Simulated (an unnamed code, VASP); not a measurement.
## One calculation of As, two programs

The input INCAR:

```
SYSTEM = As
PREC = Accurate
ENCUT = 510
EDIFF = 1E-6
ISMEAR = 0
SIGMA = 0.1
LREAL = .False.
LASPH = .True.
NELM = 120
ALGO = Normal
ISIF = 2
LWAVE = .False.
LCHARG = .False.
GGA = PE
NBANDS = 22
GGA_COMPAT = .False.
```

Contents of KPOINTS:

```
Automatic mesh
0
Gamma
  6 6 6
  0 0 0
```

Contents of POSCAR:

```
As
1.0
    1.8797494575      1.0852738553      3.4857700000
   -1.8797494575      1.0852738553      3.4857700000
    0.0000000000     -2.1705477106      3.4857700000
As
2
Direct
    0.5425400000      0.2755400000      0.5885400000
    1.0874600000      0.8204600000      1.1334600000
```

Input for the unnamed code:

```yaml
crystal:
  lattice:
    - [1.8797494575, 1.0852738553, 3.48577]
    - [-1.8797494575, 1.0852738553, 3.48577]
    - [0.0, -2.1705477106, 3.48577]
  atoms:
    - { symbol: As, position: [0.54254, 0.27554, 0.58854] }
    - { symbol: As, position: [1.08746, 0.82046, 1.13346] }
basis:
  ecutwfc: 420
kpoints:
  mp_grid: { grid: [6, 6, 6] }
hamiltonian:
  xc: pbe
scf:
  occupations: { method: gaussian, width: 0.1 }
  lower_state_search: standard
output:
  forces: true
  stress: true
  eigenvalues: true
```

Alike in both runs: task single point; functional PBE; k mesh 6 × 6 × 6; occupations gaussian, width 0.1 eV; no spin polarisation.

```csv
,VASP,unnamed code
version,VASP 6.6.1,unnamed code
potentials or method,"VASP PAW PBE potentials, release 64 (As_d)","scalar-relativistic, plane waves, PAW"
plane-wave cutoff (eV),510,420
valence electrons in the cell,30,30
```

The unnamed code gave:

```
gap on the k mesh at the Fermi level (eV)                     : none
pressure (GPa)                                                : 3.5
traceless stress, the component that is largest in VASP (GPa) : -1.01
rms of the force components (eV/Å)                            : 0.062
```

Question: Which values does VASP return?

Answer: gap on the k mesh at the Fermi level (eV): none; pressure (GPa): 3.5; traceless stress, the component that is largest in VASP (GPa): -1.01; rms of the force components (eV/Å): 0.069.

Atom by atom the forces differ by 0.007 eV/Å (rms over components). A gap of «none» marks a metal or a gap that the smearing closes.

How long it took:

|  | unnamed code | VASP |
| --- | --- | --- |
| wall time | 3.1 s | not given |
| run on | 1 thread | 1 core |
| processor | not recorded | Intel Xeon Platinum 8375C (Ice Lake) |
| launch command | `dft run input.yaml --threads 1 --pin off --max-ram 1331MiB --backend cpu --events-out ev --progress --plain --runs-dir out` | `mpirun -np 1 vasp_std > vasp.out` |

Each time is that of a single run on a host shared with other jobs, which can slow it. A run may also have computed things that aren't shown. The unnamed code was a development build. These times show the scale of the cost.
